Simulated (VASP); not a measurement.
Set up this calculation in VASP 6.6.1, as the native input.

```
Task                   : single point
Functional             : PBEsol
Potentials or basis    : VASP PAW PBE potentials, release 64 (Zn)
Cutoff                 : 500 eV
k mesh                 : 20 × 20 × 20
Occupations            : gaussian, width 0.15 eV
Spin                   : no spin polarisation
Dipole correction      : no
Further INCAR settings : ALGO = Normal; EDIFF = 1e-06; NBANDS = 12
```

The structure of Zn lies in POSCAR:

```
Zn
1.0
    0.0000000000      1.9647760000      2.0237192800
    1.9647760000      0.0000000000      2.0237192800
    1.9647760000      1.9647760000      0.0000000000
Zn
1
Direct
    0.0000000000      0.0000000000      0.0000000000
```

This cell differs from its parent crystal: strain +0.000 along x and y, +0.030 along z.

One way to write it, as run:

INCAR

```
SYSTEM = Zn
PREC = Accurate ; ENCUT = 500
EDIFF = 1E-6 ; ISMEAR = 0
SIGMA = 0.15 ; LREAL = .FALSE.
LASPH = .TRUE. ; NELM = 120
ALGO = Normal ; ISIF = 2
LWAVE = .FALSE. ; LCHARG = .FALSE.
GGA = PS ; NBANDS = 12
GGA_COMPAT = .FALSE.
```

KPOINTS

```
Automatic mesh
0
G
  20 20 20
  0 0 0
```

Potentials or basis: VASP PAW PBE potentials, release 64 (Zn).

Launch:

```sh
$ cat potpaw_PBE.64/Zn/POTCAR > POTCAR
$ mpirun -np 1 vasp_std > vasp.out
```

Results of the run:

- Pressure: -6.3 GPa
- Band gap on the k mesh: zero (bands 6 and 7 overlap by 3.68 eV)

Caveat: the cell differs from its parent crystal (strain +0.000 along x and y, +0.030 along z); the cell stands under tension; the PAW data sets were made with another functional, which shifts forces and pressure a little.

Run time: 51 s on 1 thread of Intel Xeon 8481C, on a shared host, peak memory 0.22 GiB.
